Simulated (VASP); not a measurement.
# Pd3Cl in VASP: relaxation of the atoms with PBE

Aim: the relaxation of the atoms of Pd3Cl with PBE.

All numbers are computed with VASP 6.6.1; they aren't measurements. Logs are shortened: lines on timing, memory, paths and dates and some standing lists are left out, and cuts for length are marked.

### 1 The cell of the first run

The cell holds a slab with vacuum, 4 atoms: a = 2.788 Å, b = 2.788 Å, c = 19.387 Å, α = 90.00°, β = 90.00°, γ = 90.00°.

### 2 Relaxation of the atoms, PBE

The input, INCAR:

```
  ALGO = Normal
  DIPOL = 0.5 0.5 0.354
  EDIFF = 1E-7
  EDIFFG = -0.025
  ENCUT = 520
  GGA = PE
  IBRION = 2
  IDIPOL = 3
  ISIF = 2
  ISMEAR = 0
  LASPH = T
  LCHARG = F
  LDIPOL = T
  LREAL = F
  LWAVE = F
  NELM = 80
  NSW = 36
  PREC = Accurate
  SIGMA = 0.1
```

The input, KPOINTS:

```
k-points
0
Gamma
  10 10 1
```

The input, POSCAR:

```
Pd3Cl
1.0
    2.7875943942      0.0000000000      0.0000000000
    0.0000000000      2.7875943942      0.0000000000
    0.0000000000      0.0000000000     19.3873314569
Pd Cl
3 1
Selective dynamics
Direct
    0.5000000000      0.5000000000      0.2063202978  F F F
    0.0000000000      0.0000000000      0.3065748042  F F F
    0.5000000000      0.5000000000      0.4068291438  F F F
    0.8333333333      1.0000000000      0.4958864284  F F T
```

Potentials or basis: VASP PAW PBE potentials, release 64 (Pd, Cl).

Launch:

```bash
$ cat potpaw_PBE.64/Pd/POTCAR potpaw_PBE.64/Cl/POTCAR > POTCAR
$ mpirun -np 1 vasp_std > vasp.out
```

OUTCAR:

```text
EDIFF = 1E-7
   EDIFFG = -0.025
   ENCUT = 520
   GGA = PE
   IBRION = 2
   ISIF = 2
   ISMEAR = 0
   LASPH = T
   LREAL = F
   NELM = 80
   NSW = 36
   PREC = Accurate

 ion  position               nearest neighbor table
   1  0.500  0.500  0.206-   2 2.77   2 2.77   2 2.77   2 2.77
   2  0.000  0.000  0.307-   3 2.77   3 2.77   3 2.77   3 2.77   1 2.77   1 2.77   1 2.77   1 2.77

   3  0.500  0.500  0.407-   4 2.41   4 2.41   2 2.77   2 2.77   2 2.77   2 2.77   4 2.89   4 2.89

   4  0.833  0.000  0.496-   3 2.41   3 2.41   3 2.89   3 2.89

  LATTYP: Found a simple tetragonal cell.
 ALAT       =     2.7875943942
 C/A-ratio  =     6.9548609716

  Lattice vectors:

 A1 = (   2.7875943942,   0.0000000000,   0.0000000000)
 A2 = (   0.0000000000,   2.7875943942,   0.0000000000)
 A3 = (   0.0000000000,   0.0000000000,  19.3873314569)

Analysis of symmetry for initial positions (statically):
=====================================================================
 Subroutine PRICEL returns:
 Original cell was already a primitive cell.

 Routine SETGRP: Setting up the symmetry group for a
 simple tetragonal supercell.

 Subroutine GETGRP returns: Found  2 space group operations
 (whereof  2 operations were pure point group operations)
 out of a pool of 16 trial point group operations.

The static configuration has the point symmetry C_1h.

Analysis of symmetry for dynamics (positions and initial velocities):
=====================================================================
 Subroutine PRICEL returns:
 Original cell was already a primitive cell.

 Routine SETGRP: Setting up the symmetry group for a
 simple tetragonal supercell.

 Subroutine GETGRP returns: Found  2 space group operations
 (whereof  2 operations were pure point group operations)
 out of a pool of 16 trial point group operations.

The dynamic configuration has the point symmetry C_1h.

Analysis of constrained symmetry for selective dynamics:
=====================================================================
 Subroutine PRICEL returns:
 Original cell was already a primitive cell.

 Routine SETGRP: Setting up the symmetry group for a
 simple tetragonal supercell.

 Subroutine GETGRP returns: Found  2 space group operations
 (whereof  2 operations were pure point group operations)
 out of a pool of 16 trial point group operations.

The constrained configuration has the point symmetry C_1h.

 Subroutine INISYM returns: Found  2 space group operations
 (whereof  2 operations are pure point group operations),
 and found     1 'primitive' translations

----------------------------------------------------------------------------------------

                                     Primitive cell

  volume of cell :     150.6528

  direct lattice vectors                    reciprocal lattice vectors
     2.787594394  0.000000000  0.000000000     0.358732247  0.000000000  0.000000000
     0.000000000  2.787594394  0.000000000     0.000000000  0.358732247  0.000000000
     0.000000000  0.000000000 19.387331457     0.000000000  0.000000000  0.051580074

  length of vectors
     2.787594394  2.787594394 19.387331457     0.358732247  0.358732247  0.051580074

  position of ions in fractional coordinates (direct lattice)
     0.500000000  0.500000000  0.206320298
     0.000000000  0.000000000  0.306574804
     0.500000000  0.500000000  0.406829144
     0.833333333  0.000000000  0.495886428

  ion indices of the primitive-cell ions
   primitive index   ion index
                 1           1
                 2           2
                 3           3
                 4           4

----------------------------------------------------------------------------------------

 KPOINTS: k-points

Automatic generation of k-mesh.
 Grid dimensions read from file:
 generate k-points for:   10   10    1

 Generating k-lattice:

  Cartesian coordinates                     Fractional coordinates (reciprocal lattice)
     0.035873225  0.000000000  0.000000000     0.100000000  0.000000000  0.000000000
     0.000000000  0.035873225  0.000000000     0.000000000  0.100000000  0.000000000
     0.000000000  0.000000000  0.051580074     0.000000000  0.000000000  1.000000000

  Length of vectors
     0.035873225  0.035873225  0.051580074

  Shift w.r.t. Gamma in fractional coordinates (k-lattice)
     0.000000000  0.000000000  0.000000000

 Subroutine IBZKPT returns following result:
 ===========================================

 Found     36 irreducible k-points:

 Following reciprocal coordinates:
            Coordinates               Weight
  0.000000  0.000000  0.000000      1.000000
  0.100000  0.000000  0.000000      2.000000
  0.000000  0.100000  0.000000      2.000000
  0.200000  0.000000  0.000000      2.000000
  0.000000  0.200000  0.000000      2.000000
  0.300000  0.000000  0.000000      2.000000
[... 16 lines left out ...]
 -0.200000  0.300000  0.000000      4.000000
  0.400000  0.200000  0.000000      4.000000
 [... further k-points ...]
   k-points           NKPTS =     36   k-points in BZ     NKDIM =     36   number of bands    NBANDS=     22
   number of dos      NEDOS =    301   number of ions     NIONS =      4
   total plane-waves  NPLWV =  82944
   dimension x,y,z NGX =    24 NGY =   24 NGZ =  144
   dimension x,y,z NGXF=    48 NGYF=   48 NGZF=  288
   ions per type =               3   1
   NGX,Y,Z   is equivalent  to a cutoff of  14.31, 14.31, 12.35 a.u.
   NGXF,Y,Z  is equivalent  to a cutoff of  28.63, 28.63, 24.70 a.u.
 SYSTEM =  unknown system
   PREC   = accura    normal or accurate (medium, high low for compatibility)
   ISTART =      0    job   : 0-new  1-cont  2-samecut
   ICHARG =      2    charge: 1-file 2-atom 10-const
   ISPIN  =      1    spin polarized calculation?
   LNONCOLLINEAR =      F non collinear calculations
   LSORBIT =      F    spin-orbit coupling
   LASPH  =      T    aspherical Exc in radial PAW
   ENCUT  =  520.0 eV  38.22 Ry    6.18 a.u.   5.18  5.18 36.05*2*pi/ulx,y,z
   NELM   =     80;   NELMIN=  2; NELMDL= -5     # of ELM steps
   EDIFF  = 0.1E-06   stopping-criterion for ELM
   LREAL  =      F    real-space projection
   EDIFFG = -.3E-01   stopping-criterion for IOM
   NSW    =     36    number of steps for IOM
   IBRION =      2    ionic relax: 0-MD 1-quasi-New 2-CG
   NFREE  =      1    steps in history (QN), initial steepest desc. (CG)
   ISIF   =      2    stress and relaxation
   ISYM   =      2    0-nonsym 1-usesym 2-fastsym
   POTIM  = 0.5000    time-step for ionic-motion
   TEBEG  =    0.0;   TEEND  =   0.0 temperature during run
   PSTRESS=    0.0 pullay stress
   NELECT =      37.0000    total number of electrons
   NUPDOWN=      -1.0000    fix difference up-down
   EMIN   =  10.00;   EMAX   =-10.00  energy-range for DOS
   EFERMI =   0.00;   METHOD = LEGACY
   ISMEAR =     0;   SIGMA  =   0.10  broadening in eV -4-tet -1-fermi 0-gaus
   EFERMI_NEDOS =   21; number of points for ismear=-14 and -15
   IALGO  =     38    algorithm
   IMIX   =      4    mixing-type and parameters
     AMIX     =   0.40;   BMIX     =  1.00
     AMIX_MAG =   1.60;   BMIX_MAG =  1.00
  volume/ion in A,a.u.               =      37.66       254.16
  Fermi-wavevector in a.u.,A,eV,Ry     =   1.025218  1.937382 14.300710  1.051073
  Thomas-Fermi vector in A             =   2.159047
   LORBIT       =      0    0 simple, 1 ext, 2 COOP (PROOUT), +10 PAW based schemes
   GGA     = PE    functional components
   LHFCALC =     F    Hartree Fock is set to
   AEXX    =    0.0000 exact exchange contribution
   IVDW    =     0    specifies the selected vdW correction
   LEPSILON=     F    determine dielectric tensor
   LRPA    =     F    only Hartree local field effects (RPA)
 conjugate gradient relaxation of ions
 non-spin polarized calculation
 Gauss-broadening in eV      SIGMA  =   0.10
  energy-cutoff  :      520.00
  volume of cell :      150.65
 maximum number of plane-waves:      4096
 NGX is ok and might be reduce to    24

 dipolmoment           0.000000      0.000000     -0.010796 electrons x Angstroem

--------------------------------------- Ionic step        1  -------------------------------------------

 number of electron      37.0000009 magnetization

 Free energy of the ion-electron system (eV)
  ---------------------------------------------------
  ext. energy  EPLUGINS =         0.00000000
  ---------------------------------------------------
  free energy    TOTEN  =       -16.17115069 eV

  energy without entropy =      -16.13121474  energy(sigma->0) =      -16.15118272

------------------------ aborting loop because EDIFF is reached ----------------------------------------

  FORCE on cell =-STRESS in cart. coord.  units (eV):
  Direction    XX          YY          ZZ          XY          YZ          ZX
  --------------------------------------------------------------------------------------
  -------------------------------------------------------------------------------------
  Total        3.9395984      2.9794721      1.6348482      0.0000000      0.0000000     -0.5922817
  in kB       41.8972321     31.6863857     17.3864458      0.0000000      0.0000000     -6.2988564
  external PRESSURE =      30.3233545 kB  Pullay stress =       0.0000000 kB
[... 137 lines left out ...]
  energy  without entropy=      -16.1906477588  energy(sigma->0) =      -16.21280283

--------------------------------------- Ionic step        5  -------------------------------------------

 number of electron      37.0000009 magnetization

 dipolmoment           0.000000      0.000000      0.035676 electrons x Angstroem

 Free energy of the ion-electron system (eV)
  ---------------------------------------------------
  ext. energy  EPLUGINS =         0.00000000
  ---------------------------------------------------
  free energy    TOTEN  =       -16.23509216 eV

  energy without entropy =      -16.19051586  energy(sigma->0) =      -16.21280401

 E-fermi :   0.2127     XC(G=0):  -5.8700

 val. band max:        0.2037881919   @ k =   0.2000   0.0000   0.0000
 cond. band min:       0.2138257706   @ k =   0.5000   0.4000   0.0000
 fundamental gap:      0.0100375787
 Fermi energy:         0.2126742694

 k-point     1 :       0.0000    0.0000    0.0000
  band No.  band energies     occupation
      1     -16.3017      2.00000
      2      -6.1512      2.00000
      3      -5.1053      2.00000
      4      -4.3525      2.00000
      5      -4.2632      2.00000
      6      -3.5297      2.00000
[... 574 lines left out ...]
      6      -3.3458      2.00000
[... 14 lines left out ...]
     21       3.4385      0.00000
     22       5.6861      0.00000

 [... further k-points ...]

------------------------ aborting loop because EDIFF is reached ----------------------------------------

 vacuum level on the upper side and lower side of the slab       (xc-potential included)         0.267        -0.558

  FORCE on cell =-STRESS in cart. coord.  units (eV):
  Direction    XX          YY          ZZ          XY          YZ          ZX
  --------------------------------------------------------------------------------------
  -------------------------------------------------------------------------------------
  Total        2.1976105      1.4155451      0.1770261      0.0000000      0.0000000     -0.7200087
  in kB       23.3713666     15.0541799      1.8826544      0.0000000      0.0000000     -7.6572197
  external PRESSURE =      13.4360670 kB  Pullay stress =       0.0000000 kB

 VOLUME and BASIS-vectors are now :
 -----------------------------------------------------------------------------
  energy-cutoff  :      520.00
  volume of cell :      150.65
      direct lattice vectors                 reciprocal lattice vectors
     2.787594394  0.000000000  0.000000000     0.358732247  0.000000000  0.000000000
     0.000000000  2.787594394  0.000000000     0.000000000  0.358732247  0.000000000
     0.000000000  0.000000000 19.387331457     0.000000000  0.000000000  0.051580074
[... 10 lines left out ...]
  FREE ENERGIE OF THE ION-ELECTRON SYSTEM (eV)
  ---------------------------------------------------
  free  energy   TOTEN  =       -16.2350921649 eV

  energy  without entropy=      -16.1905158563  energy(sigma->0) =      -16.21280401

 reached required accuracy - stopping structural energy minimisation

 vacuum level on the upper side and lower side of the slab         6.012         5.157
```

It took 12 min on 1 thread of Intel Xeon 8259CL, shared host; peak memory 0.35 GiB.

What came out:

| Quantity | Value |
| --- | --- |
| Free energy | -16.2351 eV |
| Energy gained by relaxing | 16.0 meV/atom |
| Ionic steps | 5 |
| Band gap on the k mesh | zero (an odd number of electrons rules out a gap without spin polarisation) |

Step by step:
```
step  energy change (eV)  largest force on free atoms (eV/Å)  pressure (GPa)
   1              0.0000                              0.7757            3.03
   2             -0.0252                              0.5759            2.64
   3             -0.0619                              0.1121            1.63
   4             -0.0638                              0.0280            1.41
   5             -0.0639                              0.0006            1.34
```

Final structure:
```cif
data_structure
_symmetry_space_group_name_H-M 'P 1'
_symmetry_Int_Tables_number 1
_cell_length_a 2.7876
_cell_length_b 2.7876
_cell_length_c 19.3873
_cell_angle_alpha 90.000
_cell_angle_beta 90.000
_cell_angle_gamma 90.000
_cell_volume 150.65
loop_
_atom_site_label
_atom_site_type_symbol
_atom_site_fract_x
_atom_site_fract_y
_atom_site_fract_z
_atom_site_occupancy
Pd1 Pd 0.50000 0.50000 0.20632 1
Pd2 Pd 0.00000 0.00000 0.30657 1
Pd3 Pd 0.50000 0.50000 0.40683 1
Cl1 Cl 0.83333 0.00000 0.50550 1
```
